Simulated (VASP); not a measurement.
# C in VASP: single point with PBEsol+D3(BJ)

Aim: the single point of C with PBEsol+D3(BJ).

Program: VASP 6.6.1. These are calculated values, not measurements. Logs are shortened: lines on timing, memory, paths and dates and some standing lists are left out, and cuts for length are marked.

### 1 The cell of the first run

The cell holds a slab with vacuum, 2 atoms: a = 2.458 Å, b = 2.458 Å, c = 27.031 Å, α = 90.00°, β = 90.00°, γ = 120.00°.

### 2 Single point, PBEsol+D3(BJ)

INCAR

```
ALGO = Normal
DIPOL = 0.5 0.5 0.751
EDIFF = 1E-6
ENCUT = 520
GGA = PS
GGA_COMPAT = F
IDIPOL = 3
ISIF = 2
ISMEAR = 0
IVDW = 12
LASPH = T
LCHARG = F
LDIPOL = T
LREAL = F
LWAVE = F
NBANDS = 11
NELM = 120
NELMDL = -8
PREC = Accurate
SIGMA = 0.04
```

KPOINTS

```
k-points
0
Gamma
  15 15 1
```

POSCAR

```
C
1.0
    2.4583702788      0.0000000000      0.0000000000
   -1.2291851394      2.1290111133      0.0000000000
    0.0000000000      0.0000000000     27.0314809629
C
2
Direct
    1.0000000000      0.0000000000      0.7505336473
    0.3333333333      0.6666666667      0.7504763125
```

Potentials or basis: VASP PAW PBE potentials, release 64 (C).

Command:

```bash
$ cat potpaw_PBE.64/C/POTCAR > POTCAR
$ mpirun -np 1 vasp_std > vasp.out
```

OUTCAR:

```text
EDIFF = 1E-6
   ENCUT = 520
   GGA = PS
   ISIF = 2
   ISMEAR = 0
   IVDW = 12
   LASPH = T
   LREAL = F
   NELM = 120
   NELMDL = -8
   PREC = Accurate
 IVDW          = 12

 ion  position               nearest neighbor table
   1  0.000  0.000  0.751-   2 1.42   2 1.42   2 1.42
   2  0.333  0.667  0.750-   1 1.42   1 1.42   1 1.42

  LATTYP: Found a hexagonal cell.
 ALAT       =     2.4583702788
 C/A-ratio  =    10.9956914123

  Lattice vectors:

 A1 = (   2.4583702788,   0.0000000000,   0.0000000000)
 A2 = (  -1.2291851394,   2.1290111133,   0.0000000000)
 A3 = (   0.0000000000,   0.0000000000,  27.0314809629)

Analysis of symmetry for initial positions (statically):
=====================================================================
 Subroutine PRICEL returns:
 Original cell was already a primitive cell.

 Routine SETGRP: Setting up the symmetry group for a
 hexagonal supercell.

 Subroutine GETGRP returns: Found 12 space group operations
 (whereof  6 operations were pure point group operations)
 out of a pool of 24 trial point group operations.

The static configuration has the point symmetry C_3v.
 The point group associated with its full space group is D_3d.

Analysis of symmetry for dynamics (positions and initial velocities):
=====================================================================
 Subroutine PRICEL returns:
 Original cell was already a primitive cell.

 Routine SETGRP: Setting up the symmetry group for a
 hexagonal supercell.

 Subroutine GETGRP returns: Found 12 space group operations
 (whereof  6 operations were pure point group operations)
 out of a pool of 24 trial point group operations.

The dynamic configuration has the point symmetry C_3v.
 The point group associated with its full space group is D_3d.

 Subroutine INISYM returns: Found 12 space group operations
 (whereof  6 operations are pure point group operations),
 and found     1 'primitive' translations

----------------------------------------------------------------------------------------

                                     Primitive cell

  volume of cell :     141.4800

  direct lattice vectors                    reciprocal lattice vectors
     2.458370279  0.000000000  0.000000000     0.406773548  0.234850817  0.000000000
    -1.229185139  2.129011113  0.000000000     0.000000000  0.469701635  0.000000000
     0.000000000  0.000000000 27.031480963     0.000000000  0.000000000  0.036993904

  length of vectors
     2.458370279  2.458370279 27.031480963     0.469701635  0.469701635  0.036993904

  position of ions in fractional coordinates (direct lattice)
     0.000000000  0.000000000  0.750533647
     0.333333333  0.666666667  0.750476312

  ion indices of the primitive-cell ions
   primitive index   ion index
                 1           1
                 2           2

----------------------------------------------------------------------------------------

 KPOINTS: k-points

Automatic generation of k-mesh.
 Grid dimensions read from file:
 generate k-points for:   15   15    1

 Generating k-lattice:

  Cartesian coordinates                     Fractional coordinates (reciprocal lattice)
     0.027118237  0.015656721  0.000000000     0.066666667  0.000000000  0.000000000
     0.000000000  0.031313442  0.000000000     0.000000000  0.066666667  0.000000000
     0.000000000  0.000000000  0.036993904     0.000000000  0.000000000  1.000000000

  Length of vectors
     0.031313442  0.031313442  0.036993904

  Shift w.r.t. Gamma in fractional coordinates (k-lattice)
     0.000000000  0.000000000  0.000000000

 Subroutine IBZKPT returns following result:
 ===========================================

 Found     27 irreducible k-points:

 Following reciprocal coordinates:
            Coordinates               Weight
  0.000000  0.000000  0.000000      1.000000
  0.066667 -0.000000  0.000000      6.000000
  0.133333 -0.000000  0.000000      6.000000
  0.200000 -0.000000  0.000000      6.000000
  0.266667 -0.000000  0.000000      6.000000
  0.333333 -0.000000  0.000000      6.000000
[... 16 lines left out ...]
  0.333333  0.200000  0.000000     12.000000
  0.400000  0.200000  0.000000      6.000000
 [... further k-points ...]
   k-points           NKPTS =     27   k-points in BZ     NKDIM =     27   number of bands    NBANDS=     11
   number of dos      NEDOS =    301   number of ions     NIONS =      2
   total plane-waves  NPLWV =  68040
   dimension x,y,z NGX =    18 NGY =   18 NGZ =  210
   dimension x,y,z NGXF=    36 NGYF=   36 NGZF=  420
   ions per type =               2
   NGX,Y,Z   is equivalent  to a cutoff of  12.17, 12.17, 12.92 a.u.
   NGXF,Y,Z  is equivalent  to a cutoff of  24.34, 24.34, 25.83 a.u.
 SYSTEM =  unknown system
   PREC   = accura    normal or accurate (medium, high low for compatibility)
   ISTART =      0    job   : 0-new  1-cont  2-samecut
   ICHARG =      2    charge: 1-file 2-atom 10-const
   ISPIN  =      1    spin polarized calculation?
   LNONCOLLINEAR =      F non collinear calculations
   LSORBIT =      F    spin-orbit coupling
   LASPH  =      T    aspherical Exc in radial PAW
   ENCUT  =  520.0 eV  38.22 Ry    6.18 a.u.   4.57  4.57 50.26*2*pi/ulx,y,z
   NELM   =    120;   NELMIN=  2; NELMDL= -8     # of ELM steps
   EDIFF  = 0.1E-05   stopping-criterion for ELM
   LREAL  =      F    real-space projection
   EDIFFG = 0.1E-04   stopping-criterion for IOM
   NSW    =      0    number of steps for IOM
   IBRION =     -1    ionic relax: 0-MD 1-quasi-New 2-CG
   NFREE  =      0    steps in history (QN), initial steepest desc. (CG)
   ISIF   =      2    stress and relaxation
   ISYM   =      2    0-nonsym 1-usesym 2-fastsym
   POTIM  = 0.5000    time-step for ionic-motion
   TEBEG  =    0.0;   TEEND  =   0.0 temperature during run
   PSTRESS=    0.0 pullay stress
   NELECT =       8.0000    total number of electrons
   NUPDOWN=      -1.0000    fix difference up-down
   EMIN   =  10.00;   EMAX   =-10.00  energy-range for DOS
   EFERMI =   0.00;   METHOD = LEGACY
   ISMEAR =     0;   SIGMA  =   0.04  broadening in eV -4-tet -1-fermi 0-gaus
   EFERMI_NEDOS =   21; number of points for ismear=-14 and -15
   IALGO  =     38    algorithm
   IMIX   =      4    mixing-type and parameters
     AMIX     =   0.40;   BMIX     =  1.00
     AMIX_MAG =   1.60;   BMIX_MAG =  1.00
  volume/ion in A,a.u.               =      70.74       477.38
  Fermi-wavevector in a.u.,A,eV,Ry     =   0.628357  1.187423  5.372023  0.394833
  Thomas-Fermi vector in A             =   1.690274
   LORBIT       =      0    0 simple, 1 ext, 2 COOP (PROOUT), +10 PAW based schemes
   GGA     = PS    functional components
   LHFCALC =     F    Hartree Fock is set to
   AEXX    =    0.0000 exact exchange contribution
   IVDW    =    12    specifies the selected vdW correction
   LEPSILON=     F    determine dielectric tensor
   LRPA    =     F    only Hartree local field effects (RPA)
 non-spin polarized calculation
 Gauss-broadening in eV      SIGMA  =   0.04
  energy-cutoff  :      520.00
  volume of cell :      141.48
 maximum number of plane-waves:      3872
   NGX =  9   NGY =  9   NGZ =101

 dipolmoment           0.000000      0.000000     -0.000011 electrons x Angstroem

 number of electron       7.9999998 magnetization

 dipolmoment           0.000000      0.000000      0.000000 electrons x Angstroem

 Free energy of the ion-electron system (eV)
  ---------------------------------------------------
  ext. energy  EPLUGINS =         0.00000000
  ---------------------------------------------------
  free energy    TOTEN  =       -19.28064864 eV

  energy without entropy =      -19.28024744  energy(sigma->0) =      -19.28044804

 E-fermi :  -3.1851     XC(G=0):  -1.6120

 val. band max:       -3.1850744535   @ k =   0.3333   0.3333   0.0000
 cond. band min:      -3.1850740454   @ k =   0.3333   0.3333   0.0000
 fundamental gap:      0.0000004080
 Fermi energy:        -3.1850742494

 k-point     1 :       0.0000    0.0000    0.0000
  band No.  band energies     occupation
      1     -22.7438      2.00000
      2     -10.8965      2.00000
      3      -6.1877      2.00000
      4      -6.1877      2.00000
      5       0.1915      0.00000
      6       0.9582      0.00000
      7       1.1648      0.00000
      8       1.6043      0.00000
      9       1.8511      0.00000
     10       2.6934      0.00000
     11       3.0467      0.00000

 k-point     2 :       0.0667   -0.0000    0.0000
  band No.  band energies     occupation
      1     -22.6381      2.00000
      2     -10.7698      2.00000
      3      -6.6134      2.00000
      4      -6.4139      2.00000
      5       0.3345      0.00000
      6       1.1040      0.00000
      7       1.3121      0.00000
      8       1.7508      0.00000
      9       1.9976      0.00000
     10       2.8393      0.00000
     11       3.1922      0.00000

 k-point     3 :       0.1333   -0.0000    0.0000
  band No.  band energies     occupation
      1     -22.3219      2.00000
      2     -10.3917      2.00000
      3      -7.7452      2.00000
      4      -6.9862      2.00000
      5       0.7639      0.00000
      6       1.5407      0.00000
      7       1.7541      0.00000
      8       2.1903      0.00000
      9       2.4371      0.00000
     10       3.2767      0.00000
     11       3.6285      0.00000
[... 267 lines left out ...]
 k-point    23 :       0.3333    0.2000    0.0000
  band No.  band energies     occupation
      1     -17.7803      2.00000
      2     -14.8312      2.00000
      3     -11.9356      2.00000
      4      -5.3602      2.00000
      5      -1.1381      0.00000
      6       7.1056      0.00000
      7       7.6062      0.00000
      8       7.7863      0.00000
      9       8.3829      0.00000
     10       8.6169      0.00000
     11       9.0216      0.00000

 k-point    24 :       0.4000    0.2000    0.0000
  band No.  band energies     occupation
      1     -16.8193      2.00000
      2     -15.9041      2.00000
      3     -12.0671      2.00000
      4      -4.7001      2.00000
      5      -1.8881      0.00000
      6       7.7091      0.00000
      7       8.1238      0.00000
      8       8.8583      0.00000
      9       9.0691      0.00000
     10      10.1188      0.00000
     11      10.4390      0.00000

 [... further k-points ...]

------------------------ aborting loop because EDIFF is reached ----------------------------------------

 vacuum level on the upper side and lower side of the slab       (xc-potential included)        -0.009        -0.009

 Edisp (eV)   -0.09820

 E8    (eV) :    -0.0506

  FORCE on cell =-STRESS in cart. coord.  units (eV):
  Direction    XX          YY          ZZ          XY          YZ          ZX
  --------------------------------------------------------------------------------------
  -------------------------------------------------------------------------------------
  Total       0.12487     0.12487    -0.01061     0.00000     0.00000     0.00000
  in kB       1.41403     1.41403    -0.12020     0.00000     0.00000     0.00000
  external pressure =        0.90 kB  Pullay stress =        0.00 kB

 VOLUME and BASIS-vectors are now :
 -----------------------------------------------------------------------------
  energy-cutoff  :      520.00
  volume of cell :      141.48
      direct lattice vectors                 reciprocal lattice vectors
     2.458370279  0.000000000  0.000000000     0.406773548  0.234850817  0.000000000
    -1.229185139  2.129011113  0.000000000     0.000000000  0.469701635  0.000000000
     0.000000000  0.000000000 27.031480963     0.000000000  0.000000000  0.036993904

 POSITION                                       TOTAL-FORCE (eV/Angst)
 -----------------------------------------------------------------------------------
      0.00000      0.00000     20.28804        -0.000000      0.000000     -0.026203
     -0.00000      1.41934     20.28649         0.000000     -0.000000      0.026203
 -----------------------------------------------------------------------------------
    total drift:                                0.000000     -0.000000      0.000023

  FREE ENERGIE OF THE ION-ELECTRON SYSTEM (eV)
  ---------------------------------------------------
  free  energy   TOTEN  =       -19.3788447839 eV

  energy  without entropy=      -19.3784435824  energy(sigma->0) =      -19.37864418

 vacuum level on the upper side and lower side of the slab         1.110         1.110
```

Run time: 2.2 min. Hardware: 1 thread of Intel Xeon 8481C, shared host; peak memory 0.25 GiB.

What came out:

```yaml
Free_energy: -19.3788 eV
Largest_force: 0.026 eV/Å
Band_gap_on_the_k_mesh: zero (filled and empty bands touch)
Dispersion_energy_per_atom: -0.049 eV
```

Forces in eV/Å, atoms in the order of the input:
```
C    0.000  0.000 -0.026
C    0.000  0.000  0.026
```

Caveat: the PAW data sets were made with another functional, which shifts forces and pressure a little.
